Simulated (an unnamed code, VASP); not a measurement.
## Mg2Si in VASP and in the unnamed code

POSCAR

```
Mg2Si
1.0
    0.0000000000      3.3492849743      3.3492849743
    3.3492849743      0.0000000000      3.3492849743
    3.3492849743      3.3492849743      0.0000000000
Mg Si
2 1
Direct
    0.2500000000      0.2500000000      0.2500000000
    0.7500000000      0.7500000000      0.7500000000
    0.0000000000      0.0000000000      0.0000000000
```

File INCAR.step1:

```
SYSTEM = Mg2Si
PREC = Accurate ; ENCUT = 660
ISMEAR = 0 ; SIGMA = 0.01
LREAL = .False. ; LASPH = .True.
NELM = 120 ; NBANDS = 11
GGA = PE ; ALGO = Normal
EDIFF = 1E-5 ; LWAVE = .True.
LCHARG = .False. ; GGA_COMPAT = .False.
```

INCAR.step2

```
SYSTEM = Mg2Si
PREC = Accurate ; ENCUT = 660
EDIFF = 1E-6 ; ISMEAR = 0
SIGMA = 0.01 ; LREAL = .False.
LASPH = .True. ; NELM = 120
ALGO = Normal ; ISIF = 2
LWAVE = .False. ; LCHARG = .False.
METAGGA = R2SCAN ; LMIXTAU = .True.
NBANDS = 11 ; ISTART = 1
GGA_COMPAT = .False.
```

Contents of KPOINTS:

```
Automatic mesh
0
Gamma
  8 8 8
  0 0 0
```

Input for the unnamed code:

```yaml
crystal:
  lattice:
    - [0.0, 3.3492849743, 3.3492849743]
    - [3.3492849743, 0.0, 3.3492849743]
    - [3.3492849743, 3.3492849743, 0.0]
  atoms:
    - { symbol: Mg, position: [0.25, 0.25, 0.25] }
    - { symbol: Mg, position: [0.75, 0.75, 0.75] }
    - { symbol: Si, position: [0.0, 0.0, 0.0] }
kpoints:
  mp_grid: { grid: [8, 8, 8] }
  band_path:
    path:
      - [0.0, 0.0, 0.0]
      - [0.5, 0.0, 0.5]
      - [0.625, 0.25, 0.625]
      - [0.375, 0.375, 0.75]
      - [0.5, 0.5, 0.5]
      - [0.5, 0.25, 0.75]
      - [0.0, 0.5, 0.5]
    npoints: 1
hamiltonian:
  xc: r2scan
scf:
  occupations: { method: fixed }
  n_extra_bands: 4
output:
  forces: true
  stress: true
  eigenvalues: true
```

Change from the starting cell: hydrostatic strain +5.7%.

Alike in both runs: task single point; functional r2SCAN; k mesh 8 × 8 × 8; no spin polarisation.

|  | VASP | unnamed code |
| --- | --- | --- |
| version | VASP 6.6.1 | unnamed code |
| potentials or method | VASP PAW PBE potentials, release 64 (Mg, Si) | plane waves, PAW |
| plane-wave cutoff (eV) | 660 | 500 |
| occupations | gaussian, width 0.01 eV | fixed |
| valence electrons in the cell | 8 | 24 |

```tsv
	VASP	unnamed code	unnamed code less VASP
gap on the k mesh at the Fermi level (eV)	0.49	0.51	+0.020
pressure (GPa)	-7.1	-6.9	+0.22
```

VASP's potentials were made for PBE, not for r2SCAN. VASP's potentials hold 8 valence electrons a cell and the unnamed code's 24, so a difference there can come from the potentials and not from the codes.

How long it took:

|  | VASP | unnamed code |
| --- | --- | --- |
| wall time | not given | 1.6 s |
| run on | 1 core | 4 threads |
| processor | Intel Xeon 8259CL | Arm Neoverse V2 |
| launch command | `mpirun -np 1 vasp_std > vasp.out` | `dft run input.yaml --threads 4 --pin off --max-ram 5529MiB --backend cpu --events-out ev --progress --plain --runs-dir out` |

Each time is that of a single run on a host shared with other jobs, which can slow it. A time includes anything else that the run computed. The unnamed code was a development build. These times show the scale of the cost.
